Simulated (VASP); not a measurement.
# Sr (Fd-3m) in VASP: further runs, part 2 of 2

VASP 6.6.1. The steps go on from the part before.

### 3 Electric field gradients, PBE (volume scaled by 0.98)

INCAR reads:

```
PREC     = Accurate       # precision mode
ENCUT    = 520            # plane-wave cutoff, eV
EDIFF    = 1E-8           # SCF threshold, eV
ISMEAR   = -1             # smearing method
SIGMA    = 0.08           # smearing width, eV
LREAL    = False          # projectors in reciprocal space
LASPH    = True           # aspherical terms in the spheres
NELM     = 80             # most SCF steps
ALGO     = Normal         # electronic algorithm
ISIF     = 2              # what is computed and relaxed
LWAVE    = False          # write WAVECAR
LCHARG   = False          # write CHGCAR
GGA      = PE             # functional
LEFG     = True         
NBANDS   = 17             # bands
```

KPOINTS reads:

```
Automatic mesh
0
Gamma
  11 11 11
```

POSCAR reads:

```
Sr
1.0
    0.0000000000      4.7768458055      4.7768458055
    4.7768458055      0.0000000000      4.7768458055
    4.7768458055      4.7768458055      0.0000000000
Sr
2
Direct
    0.0000000000      0.0000000000      0.0000000000
    0.2500000000      0.2500000000      0.2500000000
```

Potentials or basis: VASP PAW PBE potentials, release 64 (Sr_sv).

Started as:

```
> cat potpaw_PBE.64/Sr_sv/POTCAR > POTCAR
> mpirun -np 1 vasp_std > vasp.out
```

OUTCAR:

```text
PREC = Accurate
   ENCUT = 520
   EDIFF = 1E-8
   ISMEAR = -1
   LREAL = False
   LASPH = True
   NELM = 80
   ISIF = 2
   GGA = PE

 ion  position               nearest neighbor table
   1  0.000  0.000  0.000-   2 4.14   2 4.14   2 4.14   2 4.14
   2  0.250  0.250  0.250-   1 4.14   1 4.14   1 4.14   1 4.14

  LATTYP: Found a face centered cubic cell.
 ALAT       =     9.5536916110

  Lattice vectors:

 A1 = (   0.0000000000,   4.7768458055,   4.7768458055)
 A2 = (   4.7768458055,   0.0000000000,   4.7768458055)
 A3 = (   4.7768458055,   4.7768458055,   0.0000000000)

Analysis of symmetry for initial positions (statically):
=====================================================================
 Subroutine PRICEL returns:
 Original cell was already a primitive cell.

 Routine SETGRP: Setting up the symmetry group for a
 face centered cubic supercell.

 Subroutine GETGRP returns: Found 48 space group operations
[... 668 lines left out ...]
  volume of cell :      218.00
      direct lattice vectors                 reciprocal lattice vectors
     0.000000000  4.776845805  4.776845805    -0.104671580  0.104671580  0.104671580
     4.776845805  0.000000000  4.776845805     0.104671580 -0.104671580  0.104671580
     4.776845805  4.776845805  0.000000000     0.104671580  0.104671580 -0.104671580

 POSITION                                       TOTAL-FORCE (eV/Angst)
 -----------------------------------------------------------------------------------
      0.00000      0.00000      0.00000        -0.000000     -0.000000     -0.000000
      2.38842      2.38842      2.38842         0.000000      0.000000      0.000000
 -----------------------------------------------------------------------------------
    total drift:                               -0.000000      0.000000      0.000000

  FREE ENERGIE OF THE ION-ELECTRON SYSTEM (eV)
  ---------------------------------------------------
  free  energy   TOTEN  =        -1.3985940796 eV

  energy  without entropy=       -1.3249456695  energy(sigma->0) =       -1.36176987

 Electric field gradients (V/A^2)
---------------------------------------------------------------------
 ion       V_xx      V_yy      V_zz      V_xy      V_xz      V_yz
---------------------------------------------------------------------
   1       0.000     0.000     0.000    -0.000    -0.000    -0.000
   2       0.000     0.000     0.000    -0.000    -0.000    -0.000
---------------------------------------------------------------------

 Electric field gradients after diagonalization (V/A^2)
 (convention: |V_zz| > |V_xx| > |V_yy|)
----------------------------------------------------------------------
 ion       V_xx      V_yy      V_zz     asymmetry (V_yy - V_xx)/ V_zz
----------------------------------------------------------------------
   1       0.000     0.000    -0.000       0.000
   2       0.000     0.000    -0.000       0.000
----------------------------------------------------------------------

           NMR quadrupolar parameters

 Cq : quadrupolar parameter    Cq=e*Q*V_zz/h
 eta: asymmetry parameters     (V_yy - V_xx)/ V_zz
 Q  : nuclear electric quadrupole moment in mb (millibarn)
----------------------------------------------------------------------
 ion       Cq(MHz)       eta       Q (mb)
----------------------------------------------------------------------
   1      -0.000       0.000       1.000
   2      -0.000       0.000       1.000
----------------------------------------------------------------------
```

Wall time 5.8 min (1 thread of Oxide Virtual Turin-like, shared host); peak memory 0.4 GiB.

What came out:

```yaml
Free_energy: -1.3986 eV
Pressure: 0.1 GPa
Band_gap_on_the_k_mesh: zero (band 10 reaches 0.37 eV, above the bottom of band 11 at -0.37 eV)
```

Caveat: without QUAD_EFG the Cq values of the log hold for a quadrupole moment of 1 mb, not for the nuclei.

### 4 Electric field gradients, PBE

INCAR: that of step 3 with these lines changed.

```diff
@@ -7,3 +7,3 @@
 LASPH    = True           # aspherical terms in the spheres
-NELM     = 80             # most SCF steps
+NELM     = 100            # most SCF steps
 ALGO     = Normal         # electronic algorithm
```

KPOINTS reads:

```
regular mesh
0
Gamma
  11 11 11
```

POSCAR reads:

```
Sr
1.0
    0.0000000000      4.8091227698      4.8091227698
    4.8091227698      0.0000000000      4.8091227698
    4.8091227698      4.8091227698      0.0000000000
Sr
2
Direct
    0.0000000000      0.0000000000      0.0000000000
    0.2500000000      0.2500000000      0.2500000000
```

Potentials or basis: VASP PAW PBE potentials, release 64 (Sr_sv).

Started as:

```
> cat potpaw_PBE.64/Sr_sv/POTCAR > POTCAR
> mpirun -np 1 vasp_std > vasp.out
```

OUTCAR:

```text
PREC = Accurate
   ENCUT = 520
   EDIFF = 1E-8
   ISMEAR = -1
   LREAL = False
   LASPH = True
   NELM = 100
   ISIF = 2
   GGA = PE

 ion  position               nearest neighbor table
   1  0.000  0.000  0.000-   2 4.16   2 4.16   2 4.16   2 4.16
   2  0.250  0.250  0.250-   1 4.16   1 4.16   1 4.16   1 4.16

  LATTYP: Found a face centered cubic cell.
 ALAT       =     9.6182455396

  Lattice vectors:

 A1 = (   0.0000000000,   4.8091227698,   4.8091227698)
 A2 = (   4.8091227698,   0.0000000000,   4.8091227698)
 A3 = (   4.8091227698,   4.8091227698,   0.0000000000)

Analysis of symmetry for initial positions (statically):
=====================================================================
 Subroutine PRICEL returns:
 Original cell was already a primitive cell.

 Routine SETGRP: Setting up the symmetry group for a
 face centered cubic supercell.

 Subroutine GETGRP returns: Found 48 space group operations
[... 669 lines left out ...]
  volume of cell :      222.45
      direct lattice vectors                 reciprocal lattice vectors
     0.000000000  4.809122770  4.809122770    -0.103969065  0.103969065  0.103969065
     4.809122770  0.000000000  4.809122770     0.103969065 -0.103969065  0.103969065
     4.809122770  4.809122770  0.000000000     0.103969065  0.103969065 -0.103969065

 POSITION                                       TOTAL-FORCE (eV/Angst)
 -----------------------------------------------------------------------------------
      0.00000      0.00000      0.00000         0.000000     -0.000000     -0.000000
      2.40456      2.40456      2.40456        -0.000000      0.000000      0.000000
 -----------------------------------------------------------------------------------
    total drift:                                0.000000      0.000000     -0.000000

  FREE ENERGIE OF THE ION-ELECTRON SYSTEM (eV)
  ---------------------------------------------------
  free  energy   TOTEN  =        -1.3996748980 eV

  energy  without entropy=       -1.3273130264  energy(sigma->0) =       -1.36349396

 Electric field gradients (V/A^2)
---------------------------------------------------------------------
 ion       V_xx      V_yy      V_zz      V_xy      V_xz      V_yz
---------------------------------------------------------------------
   1      -0.000     0.000     0.000     0.000     0.000     0.000
   2       0.000    -0.000     0.000     0.000     0.000     0.000
---------------------------------------------------------------------

 Electric field gradients after diagonalization (V/A^2)
 (convention: |V_zz| > |V_xx| > |V_yy|)
----------------------------------------------------------------------
 ion       V_xx      V_yy      V_zz     asymmetry (V_yy - V_xx)/ V_zz
----------------------------------------------------------------------
   1      -0.000    -0.000     0.000       0.000
   2      -0.000    -0.000     0.000       0.000
----------------------------------------------------------------------

           NMR quadrupolar parameters

 Cq : quadrupolar parameter    Cq=e*Q*V_zz/h
 eta: asymmetry parameters     (V_yy - V_xx)/ V_zz
 Q  : nuclear electric quadrupole moment in mb (millibarn)
----------------------------------------------------------------------
 ion       Cq(MHz)       eta       Q (mb)
----------------------------------------------------------------------
   1       0.000       0.000       1.000
   2       0.000       0.000       1.000
----------------------------------------------------------------------
```

It took 6.1 min on 1 thread of Oxide Virtual Turin-like, shared host; peak memory 0.46 GiB.

What came out:

- Free energy: -1.3997 eV
- Pressure: 0.0 GPa
- Band gap on the k mesh: zero (band 10 reaches 0.33 eV, above the bottom of band 11 at -0.39 eV)

Caveat: without QUAD_EFG the Cq values of the log hold for a quadrupole moment of 1 mb, not for the nuclei.

### 5 The runs side by side

```csv
cell,k mesh,gap on the mesh (eV),pressure (GPa)
"a = 6.801 Å, angles 60.0°, 2 atoms",3 × 3 × 3,none,0.1
"a = 6.755 Å, angles 60.0°, 2 atoms",11 × 11 × 11,none,0.1
"a = 6.801 Å, angles 60.0°, 2 atoms",11 × 11 × 11,none,0.0
```

Alike in all rows: task electric field gradients; level PBE; potentials or basis VASP PAW PBE potentials, release 64 (Sr_sv); no spin polarisation; cutoff (eV) 520; smearing fermi-dirac 0.08 eV.

Caveats: some runs use coarse meshes.

Total energies depend on the potentials used, so only differences within one code and one set of settings carry meaning.
